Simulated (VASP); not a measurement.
A run of VASP 6.6.1:

Contents of INCAR:

```
  ALGO = Normal
  EDIFF = 1E-6
  ENCUT = 400
  GGA = PE
  GGA_COMPAT = F
  ISIF = 2
  ISMEAR = -1
  ISPIN = 2
  LASPH = T
  LCHARG = F
  LORBIT = 11
  LREAL = F
  LWAVE = F
  MAGMOM = 1
  NBANDS = 14
  NELM = 200
  PREC = Accurate
  SIGMA = 0.1
```

KPOINTS

```
k-points
0
Gamma
  1 1 1
```

Contents of POSCAR:

```
Cl
1.0
   10.0000000000      0.0000000000      0.0000000000
    0.0000000000     10.0000000000      0.0000000000
    0.0000000000      0.0000000000     10.0000000000
Cl
1
Direct
    0.0000000000      0.0000000000      0.0000000000
```

Potentials or basis: VASP PAW PBE potentials, release 64 (Cl).

Command:

```bash
$ cat potpaw_PBE.64/Cl/POTCAR > POTCAR
$ mpirun -np 1 vasp_gam > vasp.out
```

Hardware: 1 thread of Intel Xeon 8481C, with other jobs on the host.

Problem. Estimate the wall time of this run.

Solution. Wall time 60 s on 1 thread of Intel Xeon 8481C, on a shared host, peak memory 0.88 GiB. Counts: scf iterations 13, k points 1.
